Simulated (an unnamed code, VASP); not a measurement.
# K in VASP and in the unnamed code

```
CELL_PARAMETERS angstrom
4.58082 0.00000 0.00000
-2.29041 3.96711 0.00000
0.00000 0.00000 4.28020
ATOMIC_POSITIONS crystal
K 0.00000 0.00000 0.00000
```

Alike in both runs: functional r2SCAN; k mesh 15 × 15 × 14; occupations gaussian, width 0.1 eV; no spin polarisation.

The unnamed code relaxed the structure, and its values are those at the end. VASP's run is a single point on that final structure, the one shown.

|  | VASP | unnamed code |
| --- | --- | --- |
| version | VASP 6.6.1 | unnamed code |
| potentials or method | VASP PAW PBE potentials, release 64 (K_sv) | scalar-relativistic, plane waves, PAW |
| plane-wave cutoff (eV) | 520 | 500 |
| valence electrons in the cell | 9 | 9 |

```tsv
	VASP	unnamed code	unnamed code less VASP
gap on the k mesh at the Fermi level (eV)	none	none	-
pressure (GPa)	0.0	0.0	+0.02
```

VASP's potentials were made for PBE, not for r2SCAN. A gap of «none» marks a metal or a gap that the smearing closes. The functional is the same, so the differences come from potentials, cutoffs and numerics.
